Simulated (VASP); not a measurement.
# FeN3 (P1) in VASP: single point with PBE

Aim: the single point of FeN3 with PBE.

Program: VASP 6.6.1. These are calculated values, not measurements. Logs are shortened: lines on timing, memory, paths and dates and some standing lists are left out, and cuts for length are marked.

### 1 The cell of the first run

The typed cell holds 4 atoms: a = 3.884 Å, b = 3.631 Å, c = 3.637 Å, α = 86.10°, β = 90.36°, γ = 85.02°.

### 2 Single point, PBE, collinear spin, ferromagnetic start

Input file INCAR:

```
ALGO = Normal
EDIFF = 1E-6
ENCUT = 600
GGA = PE
GGA_COMPAT = False
ISIF = 2
ISMEAR = -1
ISPIN = 2
LASPH = True
LCHARG = False
LMAXMIX = 4
LORBIT = 11
LREAL = False
LWAVE = False
MAGMOM = 4 0 0 0
NBANDS = 24
NELM = 200
PREC = Accurate
SIGMA = 0.15
```

Input file KPOINTS:

```
Automatic mesh
0
Gamma
  2 2 2
  0.5 0.5 0.5
```

Input file POSCAR:

```
FeN3
1.0
    3.8809860000      0.1633380000     -0.0145000000
    0.1633380000      3.6250240000      0.1239550000
   -0.0145000000      0.1239550000      3.6349290000
Fe N
1 3
Direct
    0.2744400000      0.6337580000      0.5196980000
    0.7985240000      0.6282960000      0.4620170000
    0.2560720000      1.1821650000      0.4506290000
    0.2751150000      0.6525850000      0.9769270000
```

Potentials or basis: VASP PAW PBE potentials, release 64 (Fe, N).

Started as:

```bash
cat potpaw_PBE.64/Fe/POTCAR potpaw_PBE.64/N/POTCAR > POTCAR
mpirun -np 1 vasp_std > vasp.out
```

OUTCAR:

```text
EDIFF = 1E-6
   ENCUT = 600
   GGA = PE
   ISIF = 2
   ISMEAR = -1
   ISPIN = 2
   LASPH = True
   LORBIT = 11
   LREAL = False
   NELM = 200
   PREC = Accurate

 ion  position               nearest neighbor table
   1  0.274  0.634  0.520-   4 1.67   3 1.68   2 1.86   4 1.97   3 1.98   2 2.05
   2  0.799  0.628  0.462-   1 1.86   1 2.05
   3  0.256  0.182  0.451-   1 1.68   1 1.98
   4  0.275  0.653  0.977-   1 1.67   1 1.97

  LATTYP: Found a triclinic cell.
 ALAT       =     6.5062199355
 B/A-ratio  =     0.5970361841
 C/A-ratio  =     0.5590144240
 COS(alpha) =     0.0062807270
 COS(beta)  =     0.5248351162
 COS(gamma) =     0.6489868620

  Lattice vectors:

 A1 = (   4.0588240000,   3.6644070000,  -3.5254740000)
 A2 = (   3.8809860000,   0.1633380000,  -0.0145000000)
 A3 = (   0.0145000000,  -0.1239550000,  -3.6349290000)

Analysis of symmetry for initial positions (statically):
=====================================================================
 Subroutine PRICEL returns:
 Original cell was already a primitive cell.

 Routine SETGRP: Setting up the symmetry group for a
 triclinic supercell.

 Subroutine GETGRP returns: Found  1 space group operations
 (whereof  1 operations were pure point group operations)
 out of a pool of  2 trial point group operations.

The static configuration has the point symmetry C_1 .

Analysis of symmetry for dynamics (positions and initial velocities):
=====================================================================
 Subroutine PRICEL returns:
 Original cell was already a primitive cell.

 Routine SETGRP: Setting up the symmetry group for a
 triclinic supercell.

 Subroutine GETGRP returns: Found  1 space group operations
 (whereof  1 operations were pure point group operations)
 out of a pool of  2 trial point group operations.

The dynamic configuration has the point symmetry C_1 .

Analysis of structural, dynamic, and magnetic symmetry:
=====================================================================
 Subroutine PRICEL returns:
 Original cell was already a primitive cell.

 Routine SETGRP: Setting up the symmetry group for a
 triclinic supercell.

 Subroutine GETGRP returns: Found  1 space group operations
 (whereof  1 operations were pure point group operations)
 out of a pool of  2 trial point group operations.

The overall configuration has the point symmetry C_1 .

 Subroutine INISYM returns: Found  1 space group operations
 (whereof  1 operations are pure point group operations),
 and found     1 'primitive' translations

----------------------------------------------------------------------------------------

                                     Primitive cell

  volume of cell :      50.9806

  direct lattice vectors                    reciprocal lattice vectors
     3.880986000  0.163338000 -0.014500000     0.258163442 -0.011681283  0.001428177
     0.163338000  3.625024000  0.123955000    -0.011681283  0.276710838 -0.009482736
    -0.014500000  0.123955000  3.634929000     0.001428177 -0.009482736  0.275437606

  length of vectors
     3.884448723  3.630818523  3.637070789     0.258431529  0.277119582  0.275604493

  position of ions in fractional coordinates (direct lattice)
     0.274440000  0.633758000  0.519698000
     0.798524000  0.628296000  0.462017000
     0.256072000  0.182165000  0.450629000
     0.275115000  0.652585000  0.976927000

  ion indices of the primitive-cell ions
   primitive index   ion index
                 1           1
                 2           2
                 3           3
                 4           4

----------------------------------------------------------------------------------------

 KPOINTS: Automatic mesh

Automatic generation of k-mesh.
 Grid dimensions read from file:
 generate k-points for:    2    2    2

 Generating k-lattice:

  Cartesian coordinates                     Fractional coordinates (reciprocal lattice)
     0.129081721 -0.005840641  0.000714089     0.500000000 -0.000000000  0.000000000
    -0.005840641  0.138355419 -0.004741368    -0.000000000  0.500000000  0.000000000
     0.000714089 -0.004741368  0.137718803     0.000000000  0.000000000  0.500000000

  Length of vectors
     0.129215764  0.138559791  0.137802247

  Shift w.r.t. Gamma in fractional coordinates (k-lattice)
     0.500000000  0.500000000  0.500000000

 Subroutine IBZKPT returns following result:
 ===========================================

 Found      4 irreducible k-points:

 Following reciprocal coordinates:
            Coordinates               Weight
  0.250000  0.250000  0.250000      2.000000
 -0.250000  0.250000  0.250000      2.000000
  0.250000 -0.250000  0.250000      2.000000
 -0.250000 -0.250000  0.250000      2.000000
   k-points           NKPTS =      4   k-points in BZ     NKDIM =      4   number of bands    NBANDS=     24
   number of dos      NEDOS =    301   number of ions     NIONS =      4
   total plane-waves  NPLWV =  28800
   dimension x,y,z NGX =    32 NGY =   30 NGZ =   30
   dimension x,y,z NGXF=    64 NGYF=   60 NGZF=   60
   ions per type =               1   3
   NGX,Y,Z   is equivalent  to a cutoff of  13.70, 13.74, 13.71 a.u.
   NGXF,Y,Z  is equivalent  to a cutoff of  27.39, 27.47, 27.43 a.u.
 SYSTEM =  unknown system
   PREC   = accura    normal or accurate (medium, high low for compatibility)
   ISTART =      0    job   : 0-new  1-cont  2-samecut
   ICHARG =      2    charge: 1-file 2-atom 10-const
   ISPIN  =      2    spin polarized calculation?
   LNONCOLLINEAR =      F non collinear calculations
   LSORBIT =      F    spin-orbit coupling
   LASPH  =      T    aspherical Exc in radial PAW
   ENCUT  =  600.0 eV  44.10 Ry    6.64 a.u.   7.76  7.25  7.26*2*pi/ulx,y,z
   NELM   =    200;   NELMIN=  2; NELMDL= -5     # of ELM steps
   EDIFF  = 0.1E-05   stopping-criterion for ELM
   LREAL  =      F    real-space projection
   EDIFFG = 0.1E-04   stopping-criterion for IOM
   NSW    =      0    number of steps for IOM
   IBRION =     -1    ionic relax: 0-MD 1-quasi-New 2-CG
   NFREE  =      0    steps in history (QN), initial steepest desc. (CG)
   ISIF   =      2    stress and relaxation
   ISYM   =      2    0-nonsym 1-usesym 2-fastsym
   POTIM  = 0.5000    time-step for ionic-motion
   TEBEG  =    0.0;   TEEND  =   0.0 temperature during run
   PSTRESS=    0.0 pullay stress
   NELECT =      23.0000    total number of electrons
   NUPDOWN=      -1.0000    fix difference up-down
   EMIN   =  10.00;   EMAX   =-10.00  energy-range for DOS
   EFERMI =   0.00;   METHOD = LEGACY
   ISMEAR =    -1;   SIGMA  =   0.15  broadening in eV -4-tet -1-fermi 0-gaus
   EFERMI_NEDOS =   21; number of points for ismear=-14 and -15
   IALGO  =     38    algorithm
   IMIX   =      4    mixing-type and parameters
     AMIX     =   0.40;   BMIX     =  1.00
     AMIX_MAG =   1.60;   BMIX_MAG =  1.00
  volume/ion in A,a.u.               =      12.75        86.01
  Fermi-wavevector in a.u.,A,eV,Ry     =   1.255593  2.372727 21.449782  1.576515
  Thomas-Fermi vector in A             =   2.389342
   LORBIT       =     11    0 simple, 1 ext, 2 COOP (PROOUT), +10 PAW based schemes
   GGA     = PE    functional components
   LHFCALC =     F    Hartree Fock is set to
   AEXX    =    0.0000 exact exchange contribution
   IVDW    =     0    specifies the selected vdW correction
   LEPSILON=     F    determine dielectric tensor
   LRPA    =     F    only Hartree local field effects (RPA)
 spin polarized calculation
  energy-cutoff  :      600.00
  volume of cell :       50.98
 maximum number of plane-waves:      1698
   NGX = 15   NGY = 15   NGZ = 15

 number of electron      23.0000000 magnetization       4.0000000

 number of electron      23.0000000 magnetization      -4.9676908

 Free energy of the ion-electron system (eV)
  ---------------------------------------------------
  ext. energy  EPLUGINS =         0.00000000
  ---------------------------------------------------
  free energy    TOTEN  =       -25.89814303 eV

  energy without entropy =      -25.69011577  energy(sigma->0) =      -25.79412940

 E-fermi :   1.3222     XC(G=0):  -9.6261

 val. band max:        1.2999102531   @ k =   0.2500   0.2500   0.2500
 cond. band min:       1.3409323850   @ k =   0.2500  -0.2500   0.2500
 fundamental gap:      0.0410221319
 Fermi energy:         1.3222075875

 spin component 1

 k-point     1 :       0.2500    0.2500    0.2500
  band No.  band energies     occupation
      1     -12.8241      1.00000
      2     -11.0770      1.00000
      3     -10.2150      1.00000
      4      -3.7995      1.00000
      5      -3.5343      1.00000
      6      -2.9327      1.00000
[... 77 lines left out ...]
      6      -2.7871      1.00000
[... 15 lines left out ...]
     22      17.1842      0.00000
     23      18.8244      0.00000
 Fermi energy:         1.3222075875

 spin component 2

 k-point     1 :       0.2500    0.2500    0.2500
  band No.  band energies     occupation
      1     -14.3391      1.00000
      2     -12.6122      1.00000
      3     -12.3141      1.00000
      4      -5.0102      1.00000
      5      -4.4621      1.00000
      6      -4.0771      1.00000
[... 77 lines left out ...]
      6      -3.9067      1.00000
[... 15 lines left out ...]
     22      16.3179      0.00000
     23      18.0026      0.00000
 [bands above 23 left out]

------------------------ aborting loop because EDIFF is reached ----------------------------------------

  FORCE on cell =-STRESS in cart. coord.  units (eV):
  Direction    XX          YY          ZZ          XY          YZ          ZX
  --------------------------------------------------------------------------------------
  -------------------------------------------------------------------------------------
  Total       -1.1985357      3.1535329      1.6031215     -0.3332430      0.5766010      0.0445016
  in kB      -37.6665797     99.1066005     50.3815664    -10.4728831     18.1209340      1.3985591
  external PRESSURE =      37.2738624 kB  Pullay stress =       0.0000000 kB

 VOLUME and BASIS-vectors are now :
 -----------------------------------------------------------------------------
  energy-cutoff  :      600.00
  volume of cell :       50.98
      direct lattice vectors                 reciprocal lattice vectors
     3.880986000  0.163338000 -0.014500000     0.258163442 -0.011681283  0.001428177
     0.163338000  3.625024000  0.123955000    -0.011681283  0.276710838 -0.009482736
    -0.014500000  0.123955000  3.634929000     0.001428177 -0.009482736  0.275437606

 POSITION                                       TOTAL-FORCE (eV/Angst)
 -----------------------------------------------------------------------------------
      1.16108      2.40663      1.96364         0.611893      2.412359     -3.018091
      3.19499      2.46529      1.74570        -1.139290      0.435956      0.766647
      1.01703      0.75804      1.65687         0.425435     -2.740143      0.760878
      1.16014      2.53167      3.62796         0.101962     -0.108172      1.490565
 -----------------------------------------------------------------------------------
    total drift:                               -0.000236      0.000023      0.000156

  FREE ENERGIE OF THE ION-ELECTRON SYSTEM (eV)
  ---------------------------------------------------
  free  energy   TOTEN  =       -25.8981430324 eV

  energy  without entropy=      -25.6901157725  energy(sigma->0) =      -25.79412940

 total charge

# of ion       s       p       d       tot
------------------------------------------
    1        0.613   0.939   6.473   8.026
    2        1.323   2.116   0.000   3.440
    3        1.327   2.189   0.000   3.517
    4        1.331   2.195   0.000   3.525
--------------------------------------------------
tot          4.595   7.440   6.473  18.508

 magnetization (x)

# of ion       s       p       d       tot
------------------------------------------
    1        0.004   0.015  -1.340  -1.321
    2       -0.055  -1.059   0.000  -1.114
    3       -0.044  -0.736   0.000  -0.780
    4       -0.038  -0.626   0.000  -0.665
--------------------------------------------------
tot         -0.133  -2.407  -1.340  -3.879
```

It took 48 s on 1 thread of Intel Xeon 8481C, shared host; peak memory 0.19 GiB.

What came out:

```yaml
Free_energy: -25.8981 eV
Pressure: 3.7 GPa
Largest_force: 3.912 eV/Å
Band_gap_on_the_k_mesh: 0.04 eV (least direct gap 0.23 eV)
Net_moment: -4.97 μB per cell
Site_moments: Fe -1.32; N -1.11, -0.78, -0.67 μB
Valence_electrons_inside_the_program's_atomic_spheres: Fe 8.03; N 3.44, 3.52 (each value once)
```

Forces in eV/Å, atoms in the order of the input:
```
Fe   0.612  2.412 -3.018
N   -1.139  0.436  0.767
N    0.425 -2.740  0.761
N    0.102 -0.108  1.491
```

Levels at points of the mesh, in eV from the valence-band top:
Spin up:
| k point | band 5 | band 6 | band 7 | band 8 | band 9 | band 10 | band 11 | band 12 | band 13 | band 14 |
| --- | --- | --- | --- | --- | --- | --- | --- | --- | --- | --- |
| (0.25, 0.25, 0.25) | -4.83 | -4.23 | -3.01 | -2.71 | -2.44 | 0.59 | 1.03 | 1.36 | 1.79 | 2.06 |
Spin down:
```tsv
k point	band 11	band 12	band 13	band 14	band 15	band 16	band 17	band 18
(0.25, 0.25, 0.25)	-1.24	-1.00	-0.55	0.00	0.25	2.75	3.55	9.05
```

Caveat: the k points lie up to 0.87 Å⁻¹ apart, too coarse for converged energies, forces and pressures; a shifted mesh leaves out Γ, where band edges can lie; a cell with one magnetic atom can't hold antiferromagnetic order, which such compounds often take; forces of over 1 eV/Å act on the atoms, so gaps and moduli don't describe the material at rest. A k mesh can miss the band edges.
